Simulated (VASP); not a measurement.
Here is a VASP 6.6.1 calculation.

INCAR

```
ALGO     = Normal         # electronic algorithm
EDIFF    = 1E-6           # SCF threshold, eV
ENCUT    = 520            # plane-wave cutoff, eV
GGA      = PS             # functional
ISIF     = 2              # what is computed and relaxed
ISMEAR   = 0              # smearing method
LASPH    = T              # aspherical terms in the spheres
LCHARG   = F              # write CHGCAR
LREAL    = F              # projectors in reciprocal space
LWAVE    = F              # write WAVECAR
NBANDS   = 44             # bands
NELM     = 100            # most SCF steps
PREC     = Accurate       # precision mode
SIGMA    = 0.02           # smearing width, eV
```

The input KPOINTS:

```
k-points
0
Gamma
  6 6 6
```

Contents of POSCAR:

```
MgF2
1.0
    4.9547965381      0.0000000000      0.0000000000
    0.0000000000      4.9547965381      0.0000000000
    0.0000000000      0.0000000000      4.9547965381
Mg F
4 8
Direct
    0.0000000000      0.5000000000      0.5000000000
    0.5000000000      0.5000000000      0.0000000000
    0.5000000000      0.0000000000      0.5000000000
    0.0000000000      0.0000000000      0.0000000000
    0.3400769856      0.1599230144      0.8400769856
    0.1599230144      0.8400769856      0.3400769856
    0.8400769856      0.3400769856      0.1599230144
    0.6599230144      0.6599230144      0.6599230144
    0.3400769856      0.3400769856      0.3400769856
    0.1599230144      0.6599230144      0.8400769856
    0.8400769856      0.1599230144      0.6599230144
    0.6599230144      0.8400769856      0.1599230144
```

Potentials or basis: VASP PAW PBE potentials, release 64 (Mg, F).

Run with:

```bash
$ cat potpaw_PBE.64/Mg/POTCAR potpaw_PBE.64/F/POTCAR > POTCAR
$ mpirun -np 1 vasp_std > vasp.out
```

Task: Predict the band gap on the k mesh.

Result: 6.78 eV, direct.

Task: Predict the pressure.

Result: -1.0 GPa.

Forces in eV/Å, atoms in the order of the input:
```
Mg   0.000  0.000  0.000
Mg   0.000  0.000  0.000
Mg   0.000  0.000  0.000
Mg   0.000  0.000  0.000
F   -0.001  0.001 -0.001
F    0.001 -0.001 -0.001
F   -0.001 -0.001  0.001
F    0.001  0.001  0.001
F   -0.001 -0.001 -0.001
F    0.001  0.001 -0.001
F   -0.001  0.001  0.001
F    0.001 -0.001  0.001
```

Caveat: the PAW data sets were made with another functional, which shifts forces and pressure a little. A k mesh can miss the band edges.

Time and hardware: the PBEsol single point behind this (12 atoms in its input) took 92 s on one MPI rank of Intel Xeon Platinum 8375C (Ice Lake). The host was shared, so the time is rough.
